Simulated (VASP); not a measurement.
# Li3ZrN2 (Cmmm) in VASP: a series of runs, part 2 of 2

VASP 6.6.1. Earlier steps stand in the parts before.

### 3 Relaxation of cell and atoms, PBE

This run uses another cell than the first one, of 10.79 Å³/atom.

The input, INCAR:

```
PREC = Accurate
ENCUT = 750
EDIFF = 1E-7
ISMEAR = 0
SIGMA = 0.15
LREAL = F
LASPH = T
NELM = 120
ALGO = Normal
ISIF = 3
LWAVE = F
LCHARG = F
GGA = PE
IBRION = 2
NSW = 36
EDIFFG = -0.08
GGA_COMPAT = F
NELMIN = 4
```

The input, KPOINTS:

```
regular mesh
0
Gamma
  3 3 3
```

The input, POSCAR:

```
Li3ZrN2
1.0
    2.3022342300     -3.8204168400      0.0000000000
    2.3022342300      3.8204168400      0.0000000000
    0.0000000000      0.0000000000      3.6812358700
Li Zr N
3 1 2
Direct
    0.1665857500      0.8334142500      0.0000000000
    0.8334142500      0.1665857500      0.0000000000
    0.0000000000      0.0000000000      0.5000000000
    0.5000000000      0.5000000000      0.0000000000
    0.0000000000      0.5000000000      0.5000000000
    0.5000000000      0.0000000000      0.5000000000
```

Potentials or basis: VASP PAW PBE potentials, release 64 (Li_sv, Zr_sv, N).

Started as:

```bash
$ cat potpaw_PBE.64/Li_sv/POTCAR potpaw_PBE.64/Zr_sv/POTCAR potpaw_PBE.64/N/POTCAR > POTCAR
$ mpirun -np 1 vasp_std > vasp.out
```

OUTCAR:

```text
PREC = Accurate
   ENCUT = 750
   EDIFF = 1E-7
   ISMEAR = 0
   LREAL = F
   LASPH = T
   NELM = 120
   ISIF = 3
   GGA = PE
   IBRION = 2
   NSW = 36
   EDIFFG = -0.08
   NELMIN = 4

 ion  position               nearest neighbor table
   1  0.167  0.833  0.000-   3 2.24   3 2.24   2 2.55   4 2.55   4 2.63   4 2.63
   2  0.833  0.167  0.000-   3 2.24   3 2.24   1 2.55   4 2.55   4 2.63   4 2.63
   3  0.000  0.000  0.500-   1 2.24   2 2.24   1 2.24   2 2.24   4 2.95   4 2.95   4 2.95   4 2.95

   4  0.500  0.500  0.000-   1 2.55   2 2.55   1 2.63   2 2.63   1 2.63   2 2.63   3 2.95   3 2.95
                             3 2.95   3 2.95
   5  0.000  0.500  0.500-
   6  0.500  0.000  0.500-

  LATTYP: Found a base centered orthorhombic cell.
 ALAT       =     4.6044684600
 B/A-ratio  =     1.6594388139
 C/A-ratio  =     0.7994920374

  Lattice vectors:

 A1 = (   2.3022342300,  -3.8204168400,   0.0000000000)
 A2 = (   2.3022342300,   3.8204168400,   0.0000000000)
 A3 = (   0.0000000000,   0.0000000000,   3.6812358700)

Analysis of symmetry for initial positions (statically):
=====================================================================
 Subroutine PRICEL returns:
 Original cell was already a primitive cell.

[... 149 lines left out ...]
   NGX = 19   NGY = 19   NGZ = 17

--------------------------------------- Ionic step        1  -------------------------------------------

 number of electron      30.9999997 magnetization

 Free energy of the ion-electron system (eV)
  ---------------------------------------------------
  ext. energy  EPLUGINS =         0.00000000
  ---------------------------------------------------
  free energy    TOTEN  =       -28.16455000 eV

  energy without entropy =      -28.10976733  energy(sigma->0) =      -28.13715867

------------------------ aborting loop because EDIFF is reached ----------------------------------------

  FORCE on cell =-STRESS in cart. coord.  units (eV):
  Direction    XX          YY          ZZ          XY          YZ          ZX
  --------------------------------------------------------------------------------------
  -------------------------------------------------------------------------------------
  Total        4.5400165     -2.7069459    -12.5285433      0.0000000      0.0000000      0.0000000
  in kB      112.3269888    -66.9740031   -309.9754225      0.0000000      0.0000000      0.0000000
  external PRESSURE =     -88.2074790 kB  Pullay stress =       0.0000000 kB
[... 307 lines left out ...]
--------------------------------------- Ionic step        9  -------------------------------------------

 number of electron      30.9999998 magnetization

 Free energy of the ion-electron system (eV)
  ---------------------------------------------------
  ext. energy  EPLUGINS =         0.00000000
  ---------------------------------------------------
  free energy    TOTEN  =       -30.15769641 eV

  energy without entropy =      -30.11837511  energy(sigma->0) =      -30.13803576

 E-fermi :   7.1777     XC(G=0): -11.2792

 val. band max:        7.1662956942   @ k =   0.3333  -0.0000   0.3333
 cond. band min:       7.6759181194   @ k =   0.3333  -0.0000   0.0000
 fundamental gap:      0.5096224252
 Fermi energy:         7.1776635992

 k-point     1 :       0.0000    0.0000    0.0000
  band No.  band energies     occupation
      1     -42.1985      2.00000
      2     -38.6942      2.00000
      3     -37.9442      2.00000
      4     -37.9085      2.00000
      5     -20.3540      2.00000
      6     -20.2119      2.00000
[... 198 lines left out ...]
  FREE ENERGIE OF THE ION-ELECTRON SYSTEM (eV)
  ---------------------------------------------------
  free  energy   TOTEN  =       -30.1576964093 eV

  energy  without entropy=      -30.1183751097  energy(sigma->0) =      -30.13803576

 reached required accuracy - stopping structural energy minimisation
```

It took 2.9 min on 1 thread of Intel Xeon 8481C, shared host; peak memory 0.25 GiB.

Results:

```
Free energy                           : -30.1577 eV
Relaxed volume                        : 9.28 Å³/atom
Relaxed cell                          : a = 4.404 Å, b = 4.404 Å, c = 3.050 Å, α = 90.00°, β = 90.00°, γ = 109.78°
Space group after relaxing (to 0.1 Å) : Cmmm (No. 65)
Energy gained by relaxing             : 332.2 meV/atom
Ionic steps                           : 9
Pressure after relaxing               : -0.1 GPa
Largest force after relaxing          : 0.011 eV/Å
Band gap on the k mesh                : zero (an odd number of electrons rules out a gap without spin polarisation)
```

Forces on the atoms (eV/Å):
```
Li   0.000 -0.011  0.000
Li   0.000  0.011  0.000
Li   0.000  0.000  0.000
Zr   0.000  0.000  0.000
N    0.000  0.000  0.000
N    0.000  0.000  0.000
```

Stress tensor (GPa, compression positive):
```
 0.11  0.00  0.00
 0.00 -0.24  0.00
 0.00  0.00 -0.25
```

The path:
```tsv
step	energy change (eV)	largest force (eV/Å)	pressure (GPa)	volume (Å³)
1	0.0000	1.0365	-8.82	64.76
2	-1.4399	0.7645	-5.85	59.05
3	-1.8341	0.6473	-1.00	55.94
4	-1.1464	0.2779	19.52	49.53
5	-1.8824	0.6155	2.03	54.61
6	-1.8822	0.6010	3.03	54.23
7	-1.9878	0.1209	1.18	55.06
8	-1.9897	0.0304	1.35	54.97
9	-1.9931	0.0110	-0.13	55.66
```

Final structure:
```yaml
crystal:
  lattice:
    - [2.53286, -3.60272, 0.00000]
    - [2.53286, 3.60272, 0.00000]
    - [0.00000, 0.00000, 3.04956]
  atoms:
    - { symbol: Li, position: [0.18303, 0.81697, 0.00000] }
    - { symbol: Li, position: [0.81697, 0.18303, 0.00000] }
    - { symbol: Li, position: [0.00000, 0.00000, 0.50000] }
    - { symbol: Zr, position: [0.50000, 0.50000, 0.00000] }
    - { symbol: N, position: [0.00000, 0.50000, 0.50000] }
    - { symbol: N, position: [0.50000, 0.00000, 0.50000] }
```

Levels at points of the mesh, in eV from the Fermi level:
| k point | band 12 | band 13 | band 14 | band 15 | band 16 | band 17 | band 18 | band 19 |
| --- | --- | --- | --- | --- | --- | --- | --- | --- |
| (0.00, 0.00, 0.00) | -2.65 | -1.70 | -1.58 | -1.28 | -0.09 | 1.05 | 1.90 | 2.82 |

Caveat: the k points lie up to 0.69 Å⁻¹ apart in the final cell, too coarse for converged energies and pressures of a metal; a cell axis changed by over 15 % at a fixed basis, so the end point is rough.

The gap in the log of VASP goes by the Fermi energy; the results here count the filled bands.